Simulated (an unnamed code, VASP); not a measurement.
# Two plane-wave programs on TaN

The input INCAR:

```
SYSTEM = TaN
ALGO = Normal ; EDIFF = 1E-7
ENCUT = 520 ; GGA = PS
ISIF = 2 ; ISMEAR = 0
LASPH = .TRUE. ; LCHARG = .FALSE.
LREAL = .FALSE. ; LWAVE = .FALSE.
NBANDS = 24 ; NELM = 80
PREC = Accurate ; SIGMA = 0.15
```

Contents of KPOINTS:

```
k-points
0
G
  15 15 8
  0 0 0
```

File POSCAR:

```
TaN
1.0
    2.8120395214      0.0000000000      0.0000000000
   -1.4060197607      2.4352976620      0.0000000000
    0.0000000000      0.0000000000      5.8600190937
Ta N
2 2
Direct
   -0.0491488825      0.0000000000      0.0000000000
    0.0491488825      0.0000000000      0.5000000000
    0.3333333333      0.6666666667      0.2500000000
    0.6666666667      0.3333333333      0.7500000000
```

Input for the unnamed code:

```yaml
crystal:
  lattice:
    - [2.8120395214, 0.0, 0.0]
    - [-1.4060197607, 2.435297662, 0.0]
    - [0.0, 0.0, 5.8600190937]
  atoms:
    - { symbol: Ta, position: [-0.0491488825, 0.0, 0.0] }
    - { symbol: Ta, position: [0.0491488825, 0.0, 0.5] }
    - { symbol: "N", position: [0.3333333333, 0.6666666667, 0.25] }
    - { symbol: "N", position: [0.6666666667, 0.3333333333, 0.75] }
basis:
  ecutwfc: 520.0
kpoints:
  mp_grid: { grid: [15, 15, 8] }
hamiltonian:
  xc: pbesol
  pseudopotentials: { kind: paw, paw: { folder: soft_1 } }
scf:
  occupations: { method: gaussian, width: 0.15 }
output:
  forces: true
  stress: true
  eigenvalues: true
```

Change from the starting cell: mode 4 frozen in at -0.142 Å, equal normal strain along x and y -0.0267.

Alike in both runs: task single point; functional PBEsol; k mesh 15 × 15 × 8; occupations gaussian, width 0.15 eV; no spin polarisation.

|  | VASP | unnamed code |
| --- | --- | --- |
| version | VASP 6.6.1 | unnamed code |
| potentials or method | VASP PAW PBE potentials, release 64 (Ta_pv, N) | scalar-relativistic, plane waves, PAW |
| plane-wave cutoff (eV) | 520 | 520 |
| valence electrons in the cell | 32 | 36 |

The unnamed code gave:

| Quantity | Value |
| --- | --- |
| gap on the k mesh at the Fermi level (eV) | none |
| pressure (GPa) | 24.1 |
| traceless stress, the component that is largest in VASP (GPa) | -8.10 |
| rms of the force components (eV/Å) | 0.930 |

Problem. What did VASP give for the same quantities?

Solution. gap on the k mesh at the Fermi level (eV): none; pressure (GPa): 25.5; traceless stress, the component that is largest in VASP (GPa): -7.95; rms of the force components (eV/Å): 0.937.

VASP's potentials were made for PBE, not for PBEsol, and the unnamed code warns of the same on its side. Atom by atom the forces differ by 0.007 eV/Å (rms over components). A gap of «none» marks a metal or a gap that the smearing closes. With one functional, cell and mesh, what is left measures potentials, basis and numerics. VASP's potentials hold 32 valence electrons a cell and the unnamed code's 36, so a difference there can come from the potentials and not from the codes.

Spin-orbit coupling is off throughout.

Time and hardware:

|  | unnamed code | VASP |
| --- | --- | --- |
| wall time | 29 s | not given |
| run on | 2 threads | 1 core |
| processor | Arm Neoverse N1 | Intel Xeon Platinum 8488C (Sapphire Rapids) |
| launch command | `dft run input.yaml --threads 2 --pin off --max-ram 4096MiB --backend cpu --events-out ev --progress --plain --runs-dir out` | `mpirun -np 1 vasp_std > vasp.out` |

Each run was timed once on a shared host, so it is rough. A run may also have computed things that aren't shown. The unnamed code was a development build. These times show the scale of the cost.
